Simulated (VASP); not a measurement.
# As in VASP: single point with PBE

Aim: the single point of As with PBE.

Program: VASP 6.6.1. These are calculated values, not measurements. Logs are shortened: lines on timing, memory, paths and dates and some standing lists are left out, and cuts for length are marked.

## (1) The cell of the first run

The cell holds a slab with vacuum, 6 atoms: a = 6.244 Å, b = 6.244 Å, c = 23.659 Å, α = 90.00°, β = 90.00°, γ = 120.00°.

## (2) Single point, PBE

INCAR reads:

```
PREC     = Accurate       # precision mode
ENCUT    = 400            # plane-wave cutoff, eV
EDIFF    = 1E-6           # SCF threshold, eV
ISMEAR   = 0              # smearing method
SIGMA    = 0.04           # smearing width, eV
LREAL    = F              # projectors in reciprocal space
LASPH    = T              # aspherical terms in the spheres
NELM     = 120            # most SCF steps
ALGO     = Normal         # electronic algorithm
ISIF     = 2              # what is computed and relaxed
LWAVE    = F              # write WAVECAR
LCHARG   = F              # write CHGCAR
LDIPOL   = T            
IDIPOL   = 3            
DIPOL    = 0.5 0.5 0.643
GGA      = PE             # functional
NBANDS   = 24             # bands
GGA_COMPAT= F            
NELMDL   = -8
```

KPOINTS reads:

```
Automatic mesh
0
Gamma
  6 6 1
```

POSCAR reads:

```
As
1.0
   -0.0000000289      6.2437749321      0.0000000000
   -5.4072676923     -3.1218874911      0.0000000000
    0.0000000000      0.0000000000     23.6589951027
As
6
Direct
    0.5000000000      0.0000000000      0.6093829616
    0.1666666667      0.3333333333      0.6082281907
    0.8333333333      0.6666666667      0.6183925429
    0.1813591783      0.6654238556      0.6730526307
    0.8345761444      0.0159353226      0.6730526307
    0.4840646774      0.3186408217      0.6730526307
```

Potentials or basis: VASP PAW PBE potentials, release 64 (As).

Run with:

```bash
> cat potpaw_PBE.64/As/POTCAR > POTCAR
> mpirun -np 1 vasp_std > vasp.out
```

OUTCAR:

```text
PREC = Accurate
   ENCUT = 400
   EDIFF = 1E-6
   ISMEAR = 0
   LREAL = F
   LASPH = T
   NELM = 120
   ISIF = 2
   GGA = PE
   NELMDL = -8

 ion  position               nearest neighbor table
   1  0.500  0.000  0.609-   6 2.54   4 2.54   5 2.54
   2  0.167  0.333  0.608-   6 2.54   5 2.54   4 2.54
   3  0.833  0.667  0.618-   5 2.53   6 2.53   4 2.53
   4  0.181  0.665  0.673-   3 2.53   1 2.54   2 2.54
   5  0.835  0.016  0.673-   3 2.53   1 2.54   2 2.54
   6  0.484  0.319  0.673-   3 2.53   1 2.54   2 2.54

  LATTYP: Found a hexagonal cell.
 ALAT       =     6.2437749321
 C/A-ratio  =     3.7892133141

  Lattice vectors:

 A1 = (  -0.0000000289,   6.2437749321,   0.0000000000)
 A2 = (  -5.4072676923,  -3.1218874911,   0.0000000000)
 A3 = (   0.0000000000,   0.0000000000,  23.6589951027)

Analysis of symmetry for initial positions (statically):
=====================================================================
 Subroutine PRICEL returns:
 Original cell was already a primitive cell.

 Routine SETGRP: Setting up the symmetry group for a
 hexagonal supercell.

 Subroutine GETGRP returns: Found  3 space group operations
 (whereof  1 operations were pure point group operations)
 out of a pool of 24 trial point group operations.

The static configuration has the point symmetry C_1 .
 The point group associated with its full space group is C_3 .

Analysis of symmetry for dynamics (positions and initial velocities):
=====================================================================
 Subroutine PRICEL returns:
 Original cell was already a primitive cell.

 Routine SETGRP: Setting up the symmetry group for a
 hexagonal supercell.

 Subroutine GETGRP returns: Found  3 space group operations
 (whereof  1 operations were pure point group operations)
 out of a pool of 24 trial point group operations.

The dynamic configuration has the point symmetry C_1 .
 The point group associated with its full space group is C_3 .

 Subroutine INISYM returns: Found  3 space group operations
 (whereof  1 operations are pure point group operations),
 and found     1 'primitive' translations

----------------------------------------------------------------------------------------

                                     Primitive cell

[... 87 lines left out ...]
   ISIF   =      2    stress and relaxation
   ISYM   =      2    0-nonsym 1-usesym 2-fastsym
   POTIM  = 0.5000    time-step for ionic-motion
   TEBEG  =    0.0;   TEEND  =   0.0 temperature during run
   PSTRESS=    0.0 pullay stress
   NELECT =      30.0000    total number of electrons
   NUPDOWN=      -1.0000    fix difference up-down
   EMIN   =  10.00;   EMAX   =-10.00  energy-range for DOS
   EFERMI =   0.00;   METHOD = LEGACY
   ISMEAR =     0;   SIGMA  =   0.04  broadening in eV -4-tet -1-fermi 0-gaus
   EFERMI_NEDOS =   21; number of points for ismear=-14 and -15
   IALGO  =     38    algorithm
   IMIX   =      4    mixing-type and parameters
     AMIX     =   0.40;   BMIX     =  1.00
     AMIX_MAG =   1.60;   BMIX_MAG =  1.00
  volume/ion in A,a.u.               =     133.13       898.39
  Fermi-wavevector in a.u.,A,eV,Ry     =   0.548245  1.036033  4.089540  0.300573
  Thomas-Fermi vector in A             =   1.578852
   LORBIT       =      0    0 simple, 1 ext, 2 COOP (PROOUT), +10 PAW based schemes
   GGA     = PE    functional components
   LHFCALC =     F    Hartree Fock is set to
   AEXX    =    0.0000 exact exchange contribution
   IVDW    =     0    specifies the selected vdW correction
   LEPSILON=     F    determine dielectric tensor
   LRPA    =     F    only Hartree local field effects (RPA)
 non-spin polarized calculation
 Gauss-broadening in eV      SIGMA  =   0.04
  energy-cutoff  :      400.00
  volume of cell :      798.77
 maximum number of plane-waves:     14580
 NGX is ok and might be reduce to    42

 dipolmoment           0.000000      0.000000     -0.000000 electrons x Angstroem

 number of electron      30.0000002 magnetization

 dipolmoment           0.000000      0.000000      0.000077 electrons x Angstroem

 Free energy of the ion-electron system (eV)
  ---------------------------------------------------
  ext. energy  EPLUGINS =         0.00000000
  ---------------------------------------------------
  free energy    TOTEN  =       -27.90458391 eV

  energy without entropy =      -27.90458391  energy(sigma->0) =      -27.90458391

 E-fermi :  -3.2783     XC(G=0):  -2.2245

 val. band max:       -3.5035178477   @ k =   0.0000   0.0000   0.0000
 cond. band min:      -2.1310816488   @ k =   0.3333   0.3333   0.0000
 fundamental gap:      1.3724361989
 Fermi energy:        -3.2783278737

 k-point     1 :       0.0000    0.0000    0.0000
  band No.  band energies     occupation
      1     -16.9841      2.00000
      2     -13.5317      2.00000
      3     -13.5008      2.00000
      4     -13.5008      2.00000
      5     -13.4781      2.00000
      6     -11.0395      2.00000
[... 205 lines left out ...]
     23       0.8647      0.00000
     24       0.8740      0.00000

------------------------ aborting loop because EDIFF is reached ----------------------------------------

 vacuum level on the upper side and lower side of the slab       (xc-potential included)        -0.006        -0.006

  FORCE on cell =-STRESS in cart. coord.  units (eV):
  Direction    XX          YY          ZZ          XY          YZ          ZX
  --------------------------------------------------------------------------------------
  -------------------------------------------------------------------------------------
  Total       -0.8377482     -0.8377482     -2.7975088     -0.0000000      0.0000000     -0.0000000
  in kB       -1.6803613     -1.6803613     -5.6112632     -0.0000000      0.0000000     -0.0000000
  external PRESSURE =      -2.9906619 kB  Pullay stress =       0.0000000 kB

 VOLUME and BASIS-vectors are now :
 -----------------------------------------------------------------------------
  energy-cutoff  :      400.00
  volume of cell :      798.77
      direct lattice vectors                 reciprocal lattice vectors
    -0.000000029  6.243774932  0.000000000    -0.092468143  0.160159520  0.000000000
    -5.407267692 -3.121887491  0.000000000    -0.184936285 -0.000000001  0.000000000
     0.000000000  0.000000000 23.658995103     0.000000000  0.000000000  0.042267222

 POSITION                                       TOTAL-FORCE (eV/Angst)
 -----------------------------------------------------------------------------------
     -0.00000      3.12189     14.41739         0.000000     -0.000000      0.740641
     -1.80242     -0.00000     14.39007         0.000000     -0.000000      0.864254
     -3.60485      3.12189     14.63055        -0.000000     -0.000000      0.260075
     -3.59812     -0.94501     15.92375         0.016537     -0.089819     -0.621657
     -0.08617      5.16116     15.92375         0.069518      0.059231     -0.621657
     -1.72298      2.02763     15.92375        -0.086054      0.030588     -0.621657
 -----------------------------------------------------------------------------------
    total drift:                                0.000000      0.000000      0.000136

  FREE ENERGIE OF THE ION-ELECTRON SYSTEM (eV)
  ---------------------------------------------------
  free  energy   TOTEN  =       -27.9045839084 eV

  energy  without entropy=      -27.9045839084  energy(sigma->0) =      -27.90458391

 vacuum level on the upper side and lower side of the slab         1.563         1.563
```

OSZICAR:

```text
N       E                     dE             d eps       ncg     rms          rms(c)
DAV:   1     0.193831115422E+03    0.19383E+03   -0.70870E+03   384   0.666E+02
DAV:   2     0.197788197400E+01   -0.19185E+03   -0.18247E+03   624   0.137E+02
DAV:   3    -0.270937681096E+02   -0.29072E+02   -0.28880E+02   488   0.613E+01
[... 16 lines left out ...]
DAV:  20    -0.279045619828E+02   -0.28232E-04   -0.90708E-07   464   0.209E-03    0.432E-04
DAV:  21    -0.279045777556E+02   -0.15773E-04   -0.43927E-07   392   0.135E-03    0.200E-04
DAV:  22    -0.279045815125E+02   -0.37569E-05   -0.89146E-08   384   0.612E-04    0.112E-04
DAV:  23    -0.279045833966E+02   -0.18840E-05   -0.55644E-08   344   0.410E-04    0.420E-05
DAV:  24    -0.279045839084E+02   -0.51188E-06   -0.16028E-08   344   0.215E-04
   1 F= -.27904584E+02 E0= -.27904584E+02  d E =-.215591E-16
```

Wall time 3.9 min (1 thread of Intel Xeon 8481C, shared host); peak memory 0.61 GiB.

Results:

| Property | Result |
| --- | --- |
| Free energy | -27.9046 eV |
| Largest force | 0.864 eV/Å |
| Band gap on the k mesh | 1.37 eV |

Forces in eV/Å, atoms in the order of the input:
```
As   0.000  0.000  0.741
As   0.000  0.000  0.864
As   0.000  0.000  0.260
As   0.017 -0.090 -0.622
As   0.070  0.059 -0.622
As  -0.086  0.031 -0.622
```

Levels at points of the mesh, in eV from the valence-band top:
```tsv
k point	band 11	band 12	band 13	band 14	band 15	band 16	band 17	band 18	band 19	band 20
(0.00, 0.00, 0.00)	-2.21	-1.97	-0.89	0.00	0.00	1.67	1.67	1.84	3.31	3.31
(0.50, 0.00, 0.00)	-2.14	-1.86	-1.84	-0.87	-0.54	1.81	2.43	2.49	2.74	3.23
```
